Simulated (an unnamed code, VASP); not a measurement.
**One calculation of MoN2, two programs**

Contents of INCAR:

```
PREC = Accurate
ENCUT = 520
EDIFF = 1E-6
ISMEAR = 0
SIGMA = 0.15
LREAL = False
LASPH = True
NELM = 100
ALGO = Normal
ISIF = 2
LWAVE = False
LCHARG = False
GGA = PS
NBANDS = 33
```

Contents of KPOINTS:

```
Automatic mesh
0
Gamma
  12 12 18
```

POSCAR

```
MoN2
1.0
    3.9651482429      0.0000000000      0.0000000000
    0.0000000000      4.6081452553      0.0000000000
    0.0000000000      0.0000000000      2.7284347069
Mo N
2 4
Direct
    0.5000000000      0.5000000000      0.0000000000
    0.0000000000      0.0000000000      0.0000000000
    0.8872955619      0.3872955619      0.5000000000
    0.1127044381      0.6127044381      0.5000000000
    0.3872955619      0.1127044381      0.5000000000
    0.6127044381      0.8872955619      0.5000000000
```

Input for the unnamed code:

```yaml
crystal:
  lattice:
    - [3.9651482429, 0.0, 0.0]
    - [0.0, 4.6081452553, 0.0]
    - [0.0, 0.0, 2.7284347069]
  atoms:
    - { symbol: Mo, position: [0.5, 0.5, 0.0] }
    - { symbol: Mo, position: [0.0, 0.0, 0.0] }
    - { symbol: "N", position: [0.8872955619, 0.3872955619, 0.5] }
    - { symbol: "N", position: [0.1127044381, 0.6127044381, 0.5] }
    - { symbol: "N", position: [0.3872955619, 0.1127044381, 0.5] }
    - { symbol: "N", position: [0.6127044381, 0.8872955619, 0.5] }
basis:
  ecutwfc: 420
kpoints:
  mp_grid: { grid: [12, 12, 18] }
hamiltonian:
  xc: pbesol
scf:
  occupations: { method: gaussian, width: 0.15 }
output:
  forces: true
  stress: true
  eigenvalues: true
```

Change from the starting cell: strain -0.0750 x Voigt [1, -1, 0, 0, 0, 0], atoms carried along.

Alike in both runs: task single point; functional PBEsol; k mesh 12 × 12 × 18; occupations gaussian, width 0.15 eV; no spin polarisation.

|  | VASP | unnamed code |
| --- | --- | --- |
| version | VASP 6.6.1 | unnamed code |
| potentials or method | VASP PAW PBE potentials, release 64 (Mo_sv, N) | scalar-relativistic, plane waves, PAW |
| plane-wave cutoff (eV) | 520 | 420 |
| valence electrons in the cell | 48 | 48 |

```csv
,VASP,unnamed code,unnamed code less VASP
gap on the k mesh at the Fermi level (eV),none,none,-
pressure (GPa),8.7,8.0,-0.74
"traceless stress, the component that is largest in VASP (GPa)",-42.99,-43.05,-0.064
rms of the force components (eV/Å),0.310,0.332,+0.0215
```

VASP's potentials were made for PBE, not for PBEsol. Atom by atom the forces differ by 0.059 eV/Å (rms over components). A gap of «none» marks a metal or a gap that the smearing closes.

Time and hardware:

|  | unnamed code | VASP |
| --- | --- | --- |
| wall time | 38 s | not given |
| run on | 1 thread | 1 core |
| processor | Arm Neoverse V1 | Intel Xeon 8481C |
| launch command | `dft run input.yaml --threads 1 --pin off --max-ram 2560MiB --backend cpu --events-out ev --progress --plain --runs-dir out` | `mpirun -np 1 vasp_std > vasp.out` |

Each time is that of a single run on a host shared with other jobs, which can slow it. A run may also have computed things that aren't shown. The unnamed code was a development build. These times show the scale of the cost.
